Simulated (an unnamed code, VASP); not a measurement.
# Li2Rh: VASP beside the unnamed code

Contents of INCAR:

```
ALGO = Normal
EDIFF = 1E-6
ENCUT = 520
GGA = PE
ISIF = 2
ISMEAR = 0
LASPH = T
LCHARG = F
LREAL = F
LWAVE = F
NBANDS = 30
NELM = 60
PREC = Accurate
SIGMA = 0.1
```

File KPOINTS:

```
k-points
0
Gamma
  6 6 6
```

File POSCAR:

```
Li2Rh
1.0
    0.0000000000      3.8360890598      3.9697653056
    2.2231244636      0.0000000000      3.9697653056
    2.2231244636      3.8360890598      0.0000000000
Li Rh
4 2
Direct
    0.0830000000      0.4170000000      0.0830000000
    0.4170000000      0.0830000000      0.4170000000
    0.1670000000      0.8330000000      0.1670000000
    0.8330000000      0.1670000000      0.8330000000
    0.7500000000      0.7500000000      0.7500000000
    0.5000000000      0.5000000000      0.5000000000
```

Input for the unnamed code:

```yaml
crystal:
  lattice:
    - [0.0, 3.8360890598, 3.9697653056]
    - [2.2231244636, 0.0, 3.9697653056]
    - [2.2231244636, 3.8360890598, 0.0]
  atoms:
    - { symbol: Li, position: [0.083, 0.417, 0.083] }
    - { symbol: Li, position: [0.417, 0.083, 0.417] }
    - { symbol: Li, position: [0.167, 0.833, 0.167] }
    - { symbol: Li, position: [0.833, 0.167, 0.833] }
    - { symbol: Rh, position: [0.75, 0.75, 0.75] }
    - { symbol: Rh, position: [0.5, 0.5, 0.5] }
basis:
  ecutwfc: 420
kpoints:
  mp_grid: { grid: [6, 6, 6] }
hamiltonian:
  xc: pbe
scf:
  occupations: { method: gaussian, width: 0.1 }
  lower_state_search: "off"
output:
  forces: true
  stress: true
  eigenvalues: true
```

Alike in both runs: task single point; functional PBE; k mesh 6 × 6 × 6; occupations gaussian, width 0.1 eV; no spin polarisation.

```csv
,VASP,unnamed code
version,VASP 6.6.1,unnamed code
potentials or method,"VASP PAW PBE potentials, release 64 (Li_sv, Rh_pv)","scalar-relativistic, plane waves, PAW"
plane-wave cutoff (eV),520,420
valence electrons in the cell,42,46
```

The unnamed code gave:

```
gap on the k mesh at the Fermi level (eV) : none
rms of the force components (eV/Å)        : 0.034
```

Question: What did VASP give for the same quantities?

Answer: gap on the k mesh at the Fermi level (eV): none; rms of the force components (eV/Å): 0.036.

Atom by atom the forces differ by 0.002 eV/Å (rms over components). A gap of «none» marks a metal or a gap that the smearing closes. VASP's potentials hold 42 valence electrons a cell and the unnamed code's 46, so a difference there can come from the potentials and not from the codes.

Noted on VASP's run: the cutoff is under 1.25 times that of the potentials, so the pressure is a little rough.

Cost of the runs:

- unnamed code: 2.4 s of wall time on 1 thread of an Intel Xeon 6975P-C (Granite Rapids), started by `dft run input.yaml --threads 1 --pin off --max-ram 2560MiB --backend cpu --events-out ev --progress --plain --runs-dir out`.

Each run was timed once on a host shared with other jobs, which can slow it. A time includes anything else that the run computed. The unnamed code was a development build.
